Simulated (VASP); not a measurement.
A run of VASP 6.6.1 is set up as follows.

File INCAR:

```
PREC = Accurate
ENCUT = 690
EDIFF = 1E-6
ISMEAR = -1
SIGMA = 0.08
LREAL = F
LASPH = T
NELM = 120
ALGO = Normal
ISIF = 2
LWAVE = F
LCHARG = T
GGA = PE
LELF = T
LVHAR = T
NBANDS = 17
GGA_COMPAT = F
```

KPOINTS

```
Automatic mesh
0
Gamma
  15 15 13
```

File POSCAR:

```
AlCo
1.0
    2.6037275395      0.0000000000      0.0000000000
   -1.3018637698      2.2548941938      0.0000000000
    0.0000000000      0.0000000000      3.6850986673
Co Al
1 1
Direct
    0.0000000000      0.0000000000      0.0000000000
    0.3333333333      0.6666666667      0.5000000000
```

Potentials or basis: VASP PAW PBE potentials, release 64 (Co_sv, Al).

Command:

```bash
$ cat potpaw_PBE.64/Co_sv/POTCAR potpaw_PBE.64/Al/POTCAR > POTCAR
$ mpirun -np 1 vasp_std > vasp.out
```

Task: Predict the band gap on the k mesh.

Result: Zero (bands 10 and 11 overlap by 1.89 eV).

Task: What does it give for the pressure?

Result: 24.4 GPa.

Caveat: the cell stands under pressure; the run has no spin polarisation. Spin polarisation is off, so any magnetic state and its effect on volume and gap are missing.

The PBE single point behind this (2 atoms in its input) took 48 s (wall time) on one MPI rank of AMD EPYC 9R45 (Zen 5). The host was shared with other jobs, which can slow a run.
